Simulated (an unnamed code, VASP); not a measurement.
**MgTe in VASP and in the unnamed code**

```
Te Mg
1.0
     0.00000    3.23200    3.23200
     3.23200    0.00000    3.23200
     3.23200    3.23200    0.00000
Te Mg
1 1
Cartesian
  1.6160 1.6160 1.6160
  0.0000 0.0000 0.0000
```

Alike in both runs: functional PBE; k mesh 8 × 8 × 8; occupations fermi-dirac, width 0.02 eV; no spin polarisation.

```csv
,VASP,unnamed code
version,VASP 6.6.1,unnamed code
potentials or method,"VASP PAW PBE potentials, release 64 (Te, Mg)",unnamed-code PAW
plane-wave cutoff (eV),600,420
valence electrons in the cell,8,26
task,single point,band structure
```

VASP gave:

```
gap on the k mesh at the Fermi level (eV) : 2.41
least direct gap on the mesh (eV)         : 2.41
pressure (GPa)                            : 0.7
```

Question: What did the unnamed code give for the same quantities?

Answer: gap on the k mesh at the Fermi level (eV): 2.42; least direct gap on the mesh (eV): 2.42; pressure (GPa): 0.7.

The functional is the same, so the differences come from potentials, cutoffs and numerics. VASP's potentials hold 8 valence electrons a cell and the unnamed code's 26, so a difference there can come from the potentials and not from the codes.

Spin-orbit coupling is off throughout.

Run times:

|  | VASP | unnamed code |
| --- | --- | --- |
| wall time | not given | 2.2 s |
| run on | 1 core | 2 threads |
| processor | Intel Xeon 6975P-C (Granite Rapids) | AMD EPYC 7R13 (Zen 3) |
| launch command | `mpirun -np 1 vasp_std > vasp.out` | `dft run input.yaml --threads 2 --pin off --max-ram 29491MiB --backend cpu --events-out ev --progress --plain --runs-dir out` |

Each time is that of a single run on a shared host, so it is rough. A time includes anything else that the run computed. The unnamed code was a development build.
